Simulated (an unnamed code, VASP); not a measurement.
**Se in VASP and in the unnamed code**

```xyz
3
Lattice="4.3662 0.0000 0.0000 -2.1831 3.7812 0.0000 0.0000 0.0000 4.9536" Properties=species:S:1:pos:R:3 pbc="T T T"
Se    0.9841    0.0000    1.6512
Se   -0.4921    0.8523    3.3024
Se    1.6910    2.9289    0.0000
```

Alike in both runs: task relaxation of cell and atoms; functional LDA; k mesh 9 × 9 × 8; occupations gaussian, width 0.02 eV; no spin polarisation.

|  | VASP | unnamed code |
| --- | --- | --- |
| version | VASP 6.6.1 | unnamed code |
| potentials or method | VASP PAW LDA potentials, release 64 (Se) | scalar-relativistic, plane waves, PAW |
| plane-wave cutoff (eV) | 600 | 420 |
| valence electrons in the cell | 18 | 48 |

```tsv
	VASP	unnamed code	unnamed code less VASP
gap on the k mesh at the Fermi level, each at its own relaxed structure (eV)	0.28	0.29	+0.015
relaxed volume (Å³/atom)	23.05	23.04	-0.009
relaxed cell length with the largest relative difference (Å)	5.122	5.118	-0.0045
```

LDA's correlation is that of Perdew and Zunger in VASP and of Perdew and Wang (1992) in the unnamed code. VASP's potentials hold 18 valence electrons a cell and the unnamed code's 48, so a difference there can come from the potentials and not from the codes.

Noted on VASP's run: the volume moved by over 15 %.

Run times:

- unnamed code: 118 s of wall time on 1 thread of an Arm Neoverse V2, started by `dft run input.yaml --threads 1 --pin off --max-ram 3072MiB --backend cpu --events-out ev --progress --plain --runs-dir out`.

Each run was timed once on a shared host, so it is rough. The unnamed code's time covers its whole relaxation, of 7 steps. The unnamed code was a development build.
